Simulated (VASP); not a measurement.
Write the native input for VASP 6.6.1 that does the following.

```yaml
Task: electric field gradients
Functional: PBEsol
Potentials_or_basis: VASP PAW PBE potentials, release 64 (Co, Si)
Cutoff: 520 eV
k_mesh: 8 × 8 × 8
Occupations: fermi-dirac, width 0.15 eV
Spin: no spin polarisation
Dipole_correction: no
Further_INCAR_settings: ALGO = Normal; EDIFF = 1e-08; NBANDS = 36
```

The structure of CoSi lies in POSCAR:

```
CoSi
1.0
    4.3878958441      0.0000000000      0.0000000000
    0.0000000000      4.3878958441      0.0000000000
    0.0000000000      0.0000000000      4.3878958441
Co Si
4 4
Direct
    0.1453757200      0.1453757200      0.1453757200
    0.3546242800      0.8546242800      0.6453757200
    0.6453757200      0.3546242800      0.8546242800
    0.8546242800      0.6453757200      0.3546242800
    0.8432734664      0.8432734664      0.8432734664
    0.6567265336      0.1567265336      0.3432734664
    0.3432734664      0.6567265336      0.1567265336
    0.1567265336      0.3432734664      0.6567265336
```

These files were run (other wordings do the same):

INCAR

```
PREC     = Accurate       # precision mode
ENCUT    = 520            # plane-wave cutoff, eV
EDIFF    = 1E-8           # SCF threshold, eV
ISMEAR   = -1             # smearing method
SIGMA    = 0.15           # smearing width, eV
LREAL    = False          # projectors in reciprocal space
LASPH    = True           # aspherical terms in the spheres
NELM     = 80             # most SCF steps
ALGO     = Normal         # electronic algorithm
ISIF     = 2              # what is computed and relaxed
LWAVE    = False          # write WAVECAR
LCHARG   = False          # write CHGCAR
GGA      = PS             # functional
LEFG     = True         
NBANDS   = 36             # bands
```

KPOINTS

```
Automatic mesh
0
Gamma
  8 8 8
```

Potentials or basis: VASP PAW PBE potentials, release 64 (Co, Si).

Run with:

```bash
$ cat potpaw_PBE.64/Co/POTCAR potpaw_PBE.64/Si/POTCAR > POTCAR
$ mpirun -np 1 vasp_std > vasp.out
```

It gave:

* Pressure: 0.2 GPa
* Largest force: 0.009 eV/Å
* Band gap on the k mesh: zero (bands 26 and 27 overlap by 0.22 eV)
* Largest electric field gradient by atom: Co -0.8; Si -24.6 V/Å²

Caveat: without QUAD_EFG the Cq values of the log hold for a quadrupole moment of 1 mb, not for the nuclei; the PAW data sets were made with another functional, which shifts forces and pressure a little; the run has no spin polarisation.

Run time: 63 s on 1 thread of Intel(R) Xeon(R) 6975P-C (Granite Rapids), on a shared host, peak memory 0.26 GiB.
